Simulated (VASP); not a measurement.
# Zn (C2/m) in VASP: notebook

The runs below take Zn through single point, with PBE.

Everything below comes from runs of VASP 6.6.1. Logs are shortened: lines on timing, memory, paths and dates and some standing lists are left out, and cuts for length are marked.

**1. The cell of the first run**

The structure is monoclinic, space group C2/m (No. 12). Conventional cell: a = 4.553 Å, b = 2.627 Å, c = 7.722 Å, α = 90.00°, β = 101.47°, γ = 90.00°. Within 3.5 Å of Zn (site symmetry 2/m) lie 12 Zn at 2.63 to 2.95 Å. Zn (site symmetry m) has 12 Zn at 2.63 to 2.95 Å within 3.5 Å.

**2. Single point, PBE (15.08 Å³/atom)**

Contents of INCAR:

```
PREC = Accurate ; ENCUT = 520
EDIFF = 1E-6 ; ISMEAR = -1
SIGMA = 0.15 ; LREAL = False
LASPH = True ; NELM = 100
ALGO = Fast ; ISIF = 2
LWAVE = False ; LCHARG = True
GGA = PE ; LELF = True
LVHAR = True ; NBANDS = 25
```

Contents of KPOINTS:

```
Automatic mesh
0
Gamma
  18 18 6
```

Contents of POSCAR:

```
Zn
1.0
    2.2762932234     -1.3134193439      0.0094886202
    2.2762932234      1.3134193439      0.0094886202
   -1.5670191173      0.0000000000      7.5617306937
Zn
3
Direct
    0.0000000000      0.0000000000      0.0000000000
    0.2221588840      0.2221588840      0.6655840932
    0.7778411160      0.7778411160      0.3344159068
```

Potentials or basis: VASP PAW PBE potentials, release 64 (Zn).

Command:

```console
$ cat potpaw_PBE.64/Zn/POTCAR > POTCAR
$ mpirun -np 1 vasp_std > vasp.out
```

OUTCAR:

```text
PREC = Accurate
   ENCUT = 520
   EDIFF = 1E-6
   ISMEAR = -1
   LREAL = False
   LASPH = True
   NELM = 100
   ISIF = 2
   GGA = PE

 ion  position               nearest neighbor table
   1  0.000  0.000  0.000-   3 2.95   3 2.95   2 2.95   2 2.95   2 2.95   3 2.95
   2  0.222  0.222  0.666-   3 2.93   3 2.93   3 2.93   1 2.95   1 2.95   1 2.95
   3  0.778  0.778  0.334-   2 2.93   2 2.93   2 2.93   1 2.95   1 2.95   1 2.95

  LATTYP: Found a base centered monoclinic cell.
 ALAT       =     4.5526259995
 B/A-ratio  =     0.5769941761
 C/A-ratio  =     1.6962497737
 COS(beta)  =    -0.1988354510

  Lattice vectors:

 A1 = (   2.2762932234,  -1.3134193439,   0.0094886202)
 A2 = (   2.2762932234,   1.3134193439,   0.0094886202)
 A3 = (  -1.5670191173,   0.0000000000,   7.5617306937)

Analysis of symmetry for initial positions (statically):
=====================================================================
 Subroutine PRICEL returns:
 Original cell was already a primitive cell.

 Routine SETGRP: Setting up the symmetry group for a
 base centered monoclinic supercell.

 Subroutine GETGRP returns: Found  4 space group operations
 (whereof  4 operations were pure point group operations)
 out of a pool of  4 trial point group operations.

The static configuration has the point symmetry C_2h.

Analysis of symmetry for dynamics (positions and initial velocities):
=====================================================================
 Subroutine PRICEL returns:
 Original cell was already a primitive cell.

 Routine SETGRP: Setting up the symmetry group for a
 base centered monoclinic supercell.

 Subroutine GETGRP returns: Found  4 space group operations
 (whereof  4 operations were pure point group operations)
 out of a pool of  4 trial point group operations.

The dynamic configuration has the point symmetry C_2h.

 Subroutine INISYM returns: Found  4 space group operations
 (whereof  4 operations are pure point group operations),
 and found     1 'primitive' translations

----------------------------------------------------------------------------------------

                                     Primitive cell

  volume of cell :      45.2541

  direct lattice vectors                    reciprocal lattice vectors
     2.276293223 -1.313419344  0.009488620     0.219465776 -0.380685729  0.045479941
     2.276293223  1.313419344  0.009488620     0.219465776  0.380685729  0.045479941
    -1.567019117  0.000000000  7.561730694    -0.000550781  0.000000000  0.132130719

  length of vectors
     2.628054650  2.628054650  7.722390821     0.441763824  0.441763824  0.132131867

  position of ions in fractional coordinates (direct lattice)
     0.000000000  0.000000000  0.000000000
     0.222158884  0.222158884  0.665584093
     0.777841116  0.777841116  0.334415907

  ion indices of the primitive-cell ions
   primitive index   ion index
                 1           1
                 2           2
                 3           3

----------------------------------------------------------------------------------------

 KPOINTS: Automatic mesh

Automatic generation of k-mesh.
 Grid dimensions read from file:
 generate k-points for:   18   18    6

 Generating k-lattice:

  Cartesian coordinates                     Fractional coordinates (reciprocal lattice)
     0.012192543 -0.021149207  0.002526663     0.055555556  0.000000000 -0.000000000
     0.012192543  0.021149207  0.002526663     0.000000000  0.055555556 -0.000000000
    -0.000091797  0.000000000  0.022021787    -0.000000000 -0.000000000  0.166666667

  Length of vectors
     0.024542435  0.024542435  0.022021978

  Shift w.r.t. Gamma in fractional coordinates (k-lattice)
     0.000000000  0.000000000  0.000000000

 Subroutine IBZKPT returns following result:
 ===========================================

 Found    524 irreducible k-points:

 Following reciprocal coordinates:
            Coordinates               Weight
  0.000000  0.000000  0.000000      1.000000
  0.055556 -0.000000  0.000000      4.000000
  0.111111 -0.000000  0.000000      4.000000
  0.166667 -0.000000  0.000000      4.000000
  0.222222 -0.000000  0.000000      4.000000
  0.277778  0.000000 -0.000000      4.000000
[... 16 lines left out ...]
 -0.277778  0.055556  0.000000      4.000000
 -0.222222  0.055556 -0.000000      4.000000
 [... further k-points ...]
   k-points           NKPTS =    524   k-points in BZ     NKDIM =    524   number of bands    NBANDS=     25
   number of dos      NEDOS =    301   number of ions     NIONS =      3
   total plane-waves  NPLWV =  24000
   dimension x,y,z NGX =    20 NGY =   20 NGZ =   60
   dimension x,y,z NGXF=    40 NGYF=   40 NGZF=  120
   ions per type =               3
   NGX,Y,Z   is equivalent  to a cutoff of  12.65, 12.65, 12.92 a.u.
   NGXF,Y,Z  is equivalent  to a cutoff of  25.30, 25.30, 25.83 a.u.
 SYSTEM =  unknown system
   PREC   = accura    normal or accurate (medium, high low for compatibility)
   ISTART =      0    job   : 0-new  1-cont  2-samecut
   ICHARG =      2    charge: 1-file 2-atom 10-const
   ISPIN  =      1    spin polarized calculation?
   LNONCOLLINEAR =      F non collinear calculations
   LSORBIT =      F    spin-orbit coupling
   LASPH  =      T    aspherical Exc in radial PAW
   ENCUT  =  520.0 eV  38.22 Ry    6.18 a.u.   4.89  4.89 14.36*2*pi/ulx,y,z
   NELM   =    100;   NELMIN=  2; NELMDL= -5     # of ELM steps
   EDIFF  = 0.1E-05   stopping-criterion for ELM
   LREAL  =      F    real-space projection
   EDIFFG = 0.1E-04   stopping-criterion for IOM
   NSW    =      0    number of steps for IOM
   IBRION =     -1    ionic relax: 0-MD 1-quasi-New 2-CG
   NFREE  =      0    steps in history (QN), initial steepest desc. (CG)
   ISIF   =      2    stress and relaxation
   ISYM   =      2    0-nonsym 1-usesym 2-fastsym
   POTIM  = 0.5000    time-step for ionic-motion
   TEBEG  =    0.0;   TEEND  =   0.0 temperature during run
   PSTRESS=    0.0 pullay stress
   NELECT =      36.0000    total number of electrons
   NUPDOWN=      -1.0000    fix difference up-down
   EMIN   =  10.00;   EMAX   =-10.00  energy-range for DOS
   EFERMI =   0.00;   METHOD = LEGACY
   ISMEAR =    -1;   SIGMA  =   0.15  broadening in eV -4-tet -1-fermi 0-gaus
   EFERMI_NEDOS =   21; number of points for ismear=-14 and -15
   IALGO  =     68    algorithm
   IMIX   =      4    mixing-type and parameters
     AMIX     =   0.40;   BMIX     =  1.00
     AMIX_MAG =   1.60;   BMIX_MAG =  1.00
  volume/ion in A,a.u.               =      15.08       101.80
  Fermi-wavevector in a.u.,A,eV,Ry     =   1.516898  2.866522 31.306730  2.300980
  Thomas-Fermi vector in A             =   2.626226
   LORBIT       =      0    0 simple, 1 ext, 2 COOP (PROOUT), +10 PAW based schemes
   GGA     = PE    functional components
   LHFCALC =     F    Hartree Fock is set to
   AEXX    =    0.0000 exact exchange contribution
   IVDW    =     0    specifies the selected vdW correction
   LEPSILON=     F    determine dielectric tensor
   LRPA    =     F    only Hartree local field effects (RPA)
 non-spin polarized calculation
 RMM-DIIS sequential band-by-band and
  energy-cutoff  :      520.00
  volume of cell :       45.25
 maximum number of plane-waves:      1241
   NGX =  9   NGY =  9   NGZ = 29

 number of electron      35.9999996 magnetization

 Free energy of the ion-electron system (eV)
  ---------------------------------------------------
  ext. energy  EPLUGINS =         0.00000000
  ---------------------------------------------------
  free energy    TOTEN  =        -3.33155252 eV

  energy without entropy =       -3.28280819  energy(sigma->0) =       -3.30718035

 E-fermi :   3.1352     XC(G=0): -11.5856

 val. band max:        3.1312341545   @ k =  -0.2222   0.2222   0.5000
 cond. band min:       3.1515806936   @ k =   0.5000   0.1667   0.5000
 fundamental gap:      0.0203465391
 Fermi energy:         3.1352470895

 k-point     1 :       0.0000    0.0000    0.0000
  band No.  band energies     occupation
      1      -7.3102      2.00000
      2      -5.7175      2.00000
      3      -5.7123      2.00000
      4      -4.8292      2.00000
      5      -4.5582      2.00000
      6      -4.5559      2.00000
[... 17 lines left out ...]
     24      21.8934      0.00000
     25      22.0898      0.00000

 k-point     2 :       0.0556   -0.0000    0.0000
  band No.  band energies     occupation
      1      -7.2146      2.00000
      2      -5.6713      2.00000
      3      -5.6382      2.00000
      4      -4.8168      2.00000
      5      -4.5702      2.00000
      6      -4.5609      2.00000
[... 17 lines left out ...]
     24      20.7413      0.00000
     25      20.8255      0.00000

 k-point     3 :       0.1111   -0.0000    0.0000
  band No.  band energies     occupation
      1      -6.9313      2.00000
      2      -5.5148      2.00000
      3      -5.4633      2.00000
      4      -4.7841      2.00000
      5      -4.6065      2.00000
      6      -4.5930      2.00000
[... 17 lines left out ...]
     24      19.4806      0.00000
     25      19.6703      0.00000

 k-point     4 :       0.1667   -0.0000    0.0000
  band No.  band energies     occupation
      1      -6.4763      2.00000
      2      -5.2979      2.00000
      3      -5.2465      2.00000
      4      -4.7485      2.00000
      5      -4.6551      2.00000
      6      -4.6405      2.00000
[... 17 lines left out ...]
     24      18.2179      0.00000
     25      18.2378      0.00000

 k-point     5 :       0.2222   -0.0000    0.0000
  band No.  band energies     occupation
      1      -5.9063      2.00000
      2      -5.1463      2.00000
      3      -5.0964      2.00000
      4      -4.7533      2.00000
      5      -4.7050      2.00000
      6      -4.6910      2.00000
[... 17 lines left out ...]
     24      16.8468      0.00000
     25      17.1550      0.00000

 k-point     6 :       0.2778    0.0000   -0.0000
  band No.  band energies     occupation
      1      -5.4301      2.00000
      2      -5.1401      2.00000
      3      -5.0897      2.00000
      4      -4.8519      2.00000
      5      -4.7800      2.00000
      6      -4.6489      2.00000
[... 17 lines left out ...]
     24      16.2269      0.00000
     25      16.6366      0.00000
[... 393 lines left out ...]
 k-point    21 :      -0.3889    0.0556    0.0000
  band No.  band energies     occupation
      1      -5.2658      2.00000
      2      -5.2502      2.00000
      3      -5.2147      2.00000
      4      -5.0026      2.00000
      5      -4.9519      2.00000
      6      -4.6542      2.00000
[... 17 lines left out ...]
     24      12.3307      0.00000
     25      13.6290      0.00000

 k-point    22 :      -0.3333    0.0556    0.0000
  band No.  band energies     occupation
      1      -5.2349      2.00000
      2      -5.2005      2.00000
      3      -5.1557      2.00000
      4      -4.9579      2.00000
      5      -4.9013      2.00000
      6      -4.6149      2.00000
[... 17 lines left out ...]
     24      13.9566      0.00000
     25      14.0304      0.00000

 k-point    23 :      -0.2778    0.0556    0.0000
  band No.  band energies     occupation
      1      -5.2715      2.00000
      2      -5.1311      2.00000
      3      -5.0857      2.00000
      4      -4.8905      2.00000
      5      -4.8307      2.00000
      6      -4.6094      2.00000
[... 17 lines left out ...]
     24      14.5803      0.00000
     25      15.0847      0.00000

 k-point    24 :      -0.2222    0.0556   -0.0000
  band No.  band energies     occupation
      1      -5.5770      2.00000
      2      -5.0864      2.00000
      3      -5.0425      2.00000
      4      -4.8029      2.00000
      5      -4.7505      2.00000
      6      -4.6722      2.00000
[... 17 lines left out ...]
     24      15.3395      0.00000
     25      15.9413      0.00000

 [... further k-points ...]

------------------------ aborting loop because EDIFF is reached ----------------------------------------

  FORCE on cell =-STRESS in cart. coord.  units (eV):
  Direction    XX          YY          ZZ          XY          YZ          ZX
  --------------------------------------------------------------------------------------
  -------------------------------------------------------------------------------------
  Total        0.4135009      0.4137581      0.3281559      0.0000000      0.0000000     -0.0004693
  in kB       14.6395993     14.6487065     11.6180449      0.0000000      0.0000000     -0.0166151
  external PRESSURE =      13.6354502 kB  Pullay stress =       0.0000000 kB

 VOLUME and BASIS-vectors are now :
 -----------------------------------------------------------------------------
  energy-cutoff  :      520.00
  volume of cell :       45.25
      direct lattice vectors                 reciprocal lattice vectors
     2.276293223 -1.313419344  0.009488620     0.219465776 -0.380685729  0.045479941
     2.276293223  1.313419344  0.009488620     0.219465776  0.380685729  0.045479941
    -1.567019117  0.000000000  7.561730694    -0.000550781  0.000000000  0.132130719

 POSITION                                       TOTAL-FORCE (eV/Angst)
 -----------------------------------------------------------------------------------
      0.00000      0.00000      0.00000         0.000000     -0.000000      0.000000
     -0.03159      0.00000      5.03718        -0.000183      0.000000      0.000389
      3.01715      0.00000      2.54352         0.000183      0.000000     -0.000389
 -----------------------------------------------------------------------------------
    total drift:                                0.000000      0.000000      0.000000

  FREE ENERGIE OF THE ION-ELECTRON SYSTEM (eV)
  ---------------------------------------------------
  free  energy   TOTEN  =        -3.3315525237 eV

  energy  without entropy=       -3.2828081863  energy(sigma->0) =       -3.30718035
```

Run time: 13 min. Hardware: 1 thread of Intel Xeon 8259CL, shared host; peak memory 0.51 GiB.

What came out:

- Free energy: -3.3316 eV
- Pressure: 1.4 GPa
- Band gap on the k mesh: zero (bands 18 and 19 overlap by 5.22 eV)

Stress tensor (GPa, compression positive):
```
1.46 0.00 0.00
0.00 1.46 0.00
0.00 0.00 1.16
```

(Continued in part 2 of 2.)

The gap in the log of VASP goes by the Fermi energy; the results here count the filled bands.